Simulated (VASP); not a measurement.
Set up this calculation in VASP 6.6.1, as the native input.

```yaml
Task: single point
Functional: PBE
Potentials_or_basis: VASP PAW PBE potentials, release 64 (Pb_d, Se)
Cutoff: 500 eV
k_mesh: 12 × 12 × 12
Occupations: gaussian, width 0.01 eV
Spin: no spin polarisation
Dipole_correction: no
Further_INCAR_settings: ALGO = Normal; EDIFF = 1e-06; NBANDS = 17
```

The structure of PbSe (Clausthalite) lies in POSCAR:

```
PbSe
1.0
    0.0000000000      3.0696893610      3.0696893610
    3.0696893610      0.0000000000      3.0696893610
    3.0696893610      3.0696893610      0.0000000000
Pb Se
1 1
Direct
    0.0000000000      0.0000000000      0.0000000000
    0.5000000000      0.5000000000      0.5000000000
```

One way to write it, as run:

INCAR

```
SYSTEM = PbSe
PREC = Accurate ; ENCUT = 500
EDIFF = 1E-6 ; ISMEAR = 0
SIGMA = 0.01 ; LREAL = .False.
LASPH = .True. ; NELM = 120
ALGO = Normal ; ISIF = 2
LWAVE = .False. ; LCHARG = .False.
GGA = PE ; NBANDS = 17
GGA_COMPAT = .False.
```

KPOINTS

```
regular mesh
0
Gamma
  12 12 12
  0 0 0
```

Potentials or basis: VASP PAW PBE potentials, release 64 (Pb_d, Se).

Launch:

```bash
$ cat potpaw_PBE.64/Pb_d/POTCAR potpaw_PBE.64/Se/POTCAR > POTCAR
$ mpirun -np 1 vasp_std > vasp.out
```

It gave:

```json
{"Pressure": "1.9 GPa", "Band gap on the k mesh": "0.32 eV, direct"}
```

Caveat: spin-orbit coupling is left out, which moves the levels of the heavy elements.

Wall time 57 s on 1 thread of AMD EPYC 7R43 64-Core Processor (Zen 3), with other jobs on the host, peak memory 0.18 GiB.
